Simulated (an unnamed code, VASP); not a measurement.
**AgCl: VASP beside the unnamed code**

```
Ag Cl
1.0
     2.72375    2.72375    0.00000
    -2.72375    2.72375    0.00000
     0.00000    2.72375    2.72375
Ag Cl
1 1
Direct
  0.00000 0.00000 0.00000
  0.50000 0.50000 0.00000
```

Alike in both runs: functional PBEsol; k mesh 12 × 12 × 12; occupations fermi-dirac, width 0.1 eV; no spin polarisation.

The unnamed code relaxed the structure, and its values are those at the end. VASP's run is a single point on that final structure, the one shown.

|  | VASP | unnamed code |
| --- | --- | --- |
| version | VASP 6.6.1 | unnamed code |
| potentials or method | VASP PAW PBE potentials, release 64 (Ag, Cl) | PAW with the unnamed code's default frozen-core files, scalar-relativistic |
| plane-wave cutoff (eV) | 520 | 420 |
| valence electrons in the cell | 18 | 26 |

The unnamed code gave:

```
pressure (GPa) : 0.0
```

Question: What did VASP give for the same quantities?

Answer: Pressure (GPa): -0.1.

VASP's potentials were made for PBE, not for PBEsol. VASP's potentials hold 18 valence electrons a cell and the unnamed code's 26, so a difference there can come from the potentials and not from the codes.

How long it took:

- unnamed code: 4.2 s of wall time on 1 thread of an Intel Xeon 6975P-C (Granite Rapids), started by `dft run input.yaml --threads 1 --pin off --max-ram 3072MiB --backend cpu --events-out ev --progress --plain --runs-dir out`.

Each time is that of a single run on a host shared with other jobs, which can slow it. The unnamed code's time covers its whole relaxation, of 4 steps. The unnamed code was a development build.
